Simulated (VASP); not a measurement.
Input of a VASP 6.6.1 run:

INCAR

```
SYSTEM = ZnO
PREC = Accurate
ENCUT = 600
EDIFF = 1E-6
ISMEAR = 0
SIGMA = 0.01
LREAL = .FALSE.
LASPH = .TRUE.
NELM = 120
ALGO = Normal
ISIF = 2
LWAVE = .FALSE.
LCHARG = .FALSE.
GGA = PE
NBANDS = 26
GGA_COMPAT = .FALSE.
```

File KPOINTS:

```
Automatic mesh
0
G
  3 3 2
  0 0 0
```

POSCAR

```
ZnO
1.0
    3.2493100000      0.0000000000      0.0000000000
   -1.6246550000      2.8139850048      0.0000000000
    0.0000000000      0.0000000000      5.2057100000
Zn O
2 2
Direct
    0.3333333333      0.6666666667      0.5000000000
    0.6666666667      0.3333333333      0.0000000000
    0.6666666667      0.3333333333      0.3790100000
    0.3333333333      0.6666666667      0.8790100000
```

Potentials or basis: VASP PAW PBE potentials, release 64 (Zn, O).

The run is started by

```sh
$ cat potpaw_PBE.64/Zn/POTCAR potpaw_PBE.64/O/POTCAR > POTCAR
$ mpirun -np 1 vasp_std > vasp.out
```

Question: Predict the band gap on the k mesh.

Answer: 0.76 eV.

Question: Predict the pressure.

Answer: 6.0 GPa.

Question: Predict the largest force.

Answer: 0.056 eV/Å.

Forces on the atoms (eV/Å):
```
Zn   0.000  0.000 -0.056
Zn   0.000  0.000 -0.056
O    0.000  0.000  0.056
O    0.000  0.000  0.056
```

Caveat: the k points lie up to 0.74 Å⁻¹ apart; semilocal functionals underestimate gaps, and a narrow one can read as zero.

Timing: the PBE single point behind this (4 atoms in its input) took 12 s of wall time on one MPI rank of Intel Xeon Platinum 8375C (Ice Lake). The host was shared, so the time is rough.
